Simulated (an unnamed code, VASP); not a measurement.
Two plane-wave programs on MnF2

The input INCAR:

```
  PREC = Accurate
  ENCUT = 600
  EDIFF = 1E-6
  ISMEAR = 0
  SIGMA = 0.1
  LREAL = False
  LASPH = True
  NELM = 150
  ALGO = Normal
  ISIF = 3
  LWAVE = False
  LCHARG = False
  ISPIN = 2
  MAGMOM = 4 -4 0 0 0 0
  LORBIT = 11
  LMAXMIX = 4
  GGA = PE
  IBRION = 2
  NSW = 90
  EDIFFG = -0.04
```

KPOINTS

```
regular mesh
0
Gamma
  4 4 4
```

POSCAR

```
MnF2
1.0
    0.0000000000      4.2604333000      4.2604333000
    4.2604333000      0.0000000000      4.2604333000
    4.2604333000      4.2604333000      0.0000000000
Mn F
2 4
Direct
    0.5000000000      0.5000000000      0.5000000000
    0.7500000000      0.7500000000      0.7500000000
    0.1250000000      0.6250000000      0.6250000000
    0.6250000000      0.1250000000      0.6250000000
    0.6250000000      0.6250000000      0.1250000000
    0.6250000000      0.6250000000      0.6250000000
```

Input for the unnamed code:

```yaml
crystal:
  lattice:
    - [0.0, 4.2604333, 4.2604333]
    - [4.2604333, 0.0, 4.2604333]
    - [4.2604333, 4.2604333, 0.0]
  atoms:
    - { symbol: Mn, position: [0.5, 0.5, 0.5], spin: 4.0 }
    - { symbol: Mn, position: [0.75, 0.75, 0.75], spin: -4.0 }
    - { symbol: F, position: [0.125, 0.625, 0.625] }
    - { symbol: F, position: [0.625, 0.125, 0.625] }
    - { symbol: F, position: [0.625, 0.625, 0.125] }
    - { symbol: F, position: [0.625, 0.625, 0.625] }
basis:
  ecutwfc: 420
kpoints:
  mp_grid: { grid: [4, 4, 4] }
hamiltonian:
  xc: pbe
scf:
  occupations: { method: gaussian, width: 0.1 }
  lower_state_search: "off"
output:
  forces: true
  stress: true
  eigenvalues: true
  populations: true
magnetization:
  spin_polarized: true
relax:
  adjacent_minimum: "off"
  f_tol: 0.04
  max_steps: 70
  cell: { stress_tol: 0.4 }
```

Alike in both runs: task relaxation of cell and atoms; functional PBE; k mesh 4 × 4 × 4; occupations gaussian, width 0.1 eV; collinear spin.

|  | VASP | unnamed code |
| --- | --- | --- |
| version | VASP 6.6.1 | unnamed code |
| potentials or method | VASP PAW PBE potentials, release 64 (Mn_pv, F), cutoff 600 eV | scalar-relativistic, plane waves, PAW |
| valence electrons in the cell | 54 | 58 |

|  | VASP | unnamed code | unnamed code less VASP |
| --- | --- | --- | --- |
| gap on the k mesh at the Fermi level, each at its own relaxed structure (eV) | 2.87 | 2.85 | -0.024 |
| net moment per atom (μB) | 0.00 | 0.00 | 0.000 |
| size of the moment on the site where the two differ most (μB) | 4.45 | 3.94 | -0.509 |
| relaxed volume (Å³/atom) | 32.15 | 32.15 | -0.007 |
| relaxed length of the cell vector where the two differ most in proportion (Å) | 6.486 | 6.485 | -0.0005 |

Site moments also hang on the region over which each program counts them. VASP's potentials hold 54 valence electrons a cell and the unnamed code's 58, so a difference there can come from the potentials and not from the codes.

Noted on VASP's run: the volume moved by over 15 %.

Run times:

|  | unnamed code | VASP |
| --- | --- | --- |
| wall time | 96 s | not given |
| run on | 1 thread | 1 core |
| processor | Arm Neoverse V1 | Intel Xeon Platinum 8488C (Sapphire Rapids) |
| launch command | `dft run input.yaml --threads 1 --pin off --max-ram 2560MiB --backend cpu --events-out ev --progress --plain --runs-dir out` | `mpirun -np 1 vasp_std > vasp.out` |

Each time is that of a single run on a host shared with other jobs, which can slow it. The unnamed code's time covers its whole relaxation, of 8 steps. The unnamed code was a development build. These times show the scale of the cost.
